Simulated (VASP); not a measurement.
The system is I.

```xyz
1
Lattice="0.0000 2.3656 3.9098 2.1922 0.0000 3.9098 2.1922 2.3656 0.0000" Properties=species:S:1:pos:R:3 pbc="T T T"
I     0.0000    0.0000    0.0000
```

| Quantity | Value |
| --- | --- |
| Program | VASP 6.6.1 |
| Task | relaxation of cell and atoms |
| Functional | BLYP |
| Potentials or basis | VASP PAW PBE potentials, release 64 (I) |
| Cutoff | 600 eV |
| k mesh | 9 × 9 × 9 |
| Occupations | fermi-dirac, width 0.05 eV |
| Spin | no spin polarisation |

At the start: pressure 3.1 GPa; volume 40.55 Å³/atom.

How do energy, volume and symmetry change on relaxing?

Over 39 steps the energy falls by 103.0 meV/atom and the volume is 75.27 Å³/atom (+85.6 %); space group Fmmm (No. 69, to 0.1 Å) before, I4/mmm (No. 139, to 0.1 Å).

Step by step:
```tsv
step	energy change (eV)	largest force (eV/Å)	pressure (GPa)	volume (Å³)
1	0.0000	0.0000	3.11	40.55
2	-0.0406	0.0000	0.08	45.34
3	-0.0408	0.0000	0.20	45.05
4	-0.0508	0.0000	0.16	46.02
5	-0.0715	0.0000	0.16	48.89
6	-0.0890	0.0000	0.32	54.46
7	-0.0913	0.0000	0.41	57.01
8	-0.0898	0.0000	0.57	61.90
9	-0.0898	0.0000	-0.47	69.52
10	-0.0943	0.0000	-0.01	65.57
11	-0.0967	0.0000	-0.01	66.35
12	-0.1011	0.0000	-0.03	68.63
13	-0.0978	0.0000	-0.17	72.85
14	-0.1019	0.0000	-0.07	69.86
15	-0.1010	0.0000	0.27	68.97
16	-0.1020	0.0000	0.02	69.62
17	-0.1021	0.0000	0.02	69.80
18	-0.1023	0.0000	0.02	70.34
19	-0.1025	0.0000	0.03	71.43
20	-0.1025	0.0000	0.04	73.58
21	-0.1026	0.0000	0.04	72.40
22	-0.1026	0.0000	0.03	72.61
23	-0.1026	0.0000	-0.02	73.22
24	-0.1027	0.0000	-0.02	73.43
25	-0.1028	0.0000	-0.01	74.09
26	-0.1029	0.0000	-0.01	74.35
27	-0.1029	0.0000	0.00	74.86
28	-0.1029	0.0000	0.00	74.94
29	-0.1030	0.0000	0.00	75.10
30	-0.1030	0.0000	0.00	75.40
31	-0.1030	0.0000	0.00	75.45
32	-0.1030	0.0000	0.00	75.54
33	-0.1030	0.0000	0.01	75.41
34	-0.1030	0.0000	0.03	75.05
35	-0.1027	0.0000	0.16	74.33
36	-0.1029	0.0000	0.06	75.01
37	-0.1029	0.0000	0.05	75.04
38	-0.1030	0.0000	0.04	75.10
39	-0.1030	0.0000	0.00	75.27
```

Final structure:
```
I
1.0
     0.00000    2.35557    6.75880
     2.36376    0.00000    6.75880
     2.36376    2.35557    0.00000
I
1
Direct
  0.00000 0.00000 0.00000
```

Caveat: the volume moved by over 15 % at a fixed basis, so the end points are rough; the PAW data sets were made with another functional, which shifts forces and pressure a little; an odd number of electrons without spin polarisation forces a metal; a magnetic or distorted state may lie lower.

Cost: the BLYP cell relaxation behind this needed 31 min of wall time on one MPI rank of virtual AMD Turin. Command: `mpirun -np 1 vasp_std > vasp.out`. The host was shared, so the time is rough.
